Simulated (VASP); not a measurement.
W: single point with PBEsol+D4

The system is W.

```xyz
1
Lattice="-1.5710 1.5710 1.5710 1.5710 -1.5710 1.5710 1.5710 1.5710 -1.5710" Properties=species:S:1:pos:R:3 pbc="T T T"
W     0.0000    0.0000    0.0000
```

```json
{
  "Program": "VASP 6.6.1",
  "Task": "single point",
  "Functional": "PBEsol",
  "Dispersion": "D4",
  "Potentials or basis": "VASP PAW PBE potentials, release 64 (W_sv)",
  "Cutoff": "500 eV",
  "k mesh": "18 × 18 × 18",
  "Occupations": "gaussian, width 0.1 eV",
  "Spin": "no spin polarisation"
}
```

- Pressure: 0.6 GPa
- Band gap on the k mesh: zero (bands 7 and 8 overlap by 6.61 eV)
- Dispersion energy per atom: -0.429 eV

Levels at points of the mesh, in eV from the Fermi level:
```tsv
k point	band 5	band 6	band 7	band 8	band 9	band 10
(0.00, 0.00, 0.00)	-9.76	-1.26	-1.26	-1.26	2.30	2.30
(0.50, 0.00, 0.00)	-6.42	-3.67	0.78	2.21	3.22	6.38
(0.50, 0.50, 0.50)	-6.02	-6.02	5.35	5.35	5.35	8.44
```

Wall time 25 s on 1 thread of Intel Xeon 8481C (shared host), peak memory 0.15 GiB.

Caveat: the PAW data sets were made with another functional, which shifts forces and pressure a little; spin-orbit coupling is left out, which moves the levels of the heavy elements.
